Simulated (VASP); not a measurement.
A run of VASP 6.6.1:

Contents of POSCAR:

```
Ge
1.0
    3.8596268470      0.0000000000      0.0000000000
   -1.9298134235      3.3425348699      0.0000000000
    0.0000000000      0.0000000000      6.3716294040
Ge
4
Direct
    0.6666666667      0.3333333333      0.0629010000
    0.3333333333      0.6666666667      0.5629010000
    0.6666666667      0.3333333333      0.4370990000
    0.3333333333      0.6666666667      0.9370990000
```

Contents of INCAR.step1:

```
SYSTEM = Ge
ALGO = Normal
EDIFF = 1E-4
ENCUT = 520
GGA = PE
ISMEAR = 1
LASPH = .TRUE.
LCHARG = .FALSE.
LREAL = .FALSE.
LWAVE = .TRUE.
NBANDS = 36
NELM = 60
PREC = Accurate
SIGMA = 0.0558
```

File INCAR.step2:

```
SYSTEM = Ge
ALGO = Normal
EDIFF = 1E-7
ENCUT = 520
ISIF = 2
ISMEAR = 1
ISTART = 1
LASPH = .TRUE.
LCHARG = .FALSE.
LMIXTAU = .TRUE.
LREAL = .FALSE.
LWAVE = .FALSE.
METAGGA = R2SCAN
NBANDS = 36
NELM = 60
PREC = Accurate
SIGMA = 0.0558
```

File KPOINTS:

```
k-points
0
G
  7 7 4
  0 0 0
```

Potentials or basis: VASP PAW PBE potentials, release 64 (Ge_d).

Run with:

```bash
$ cat potpaw_PBE.64/Ge_d/POTCAR > POTCAR
$ cp INCAR.step1 INCAR
$ mpirun -np 1 vasp_std > vasp.out
$ cp INCAR.step2 INCAR
$ mpirun -np 1 vasp_std > vasp.out
```

Hardware: 1 thread of Intel(R) Xeon(R) Platinum 8488C (Sapphire Rapids), on a shared host.

Task: How long does it take, and how much memory?

Result: Wall time 2.7 min on 1 thread of Intel(R) Xeon(R) Platinum 8488C (Sapphire Rapids), with other jobs on the host, peak memory 0.23 GiB. Counts: k points 24.
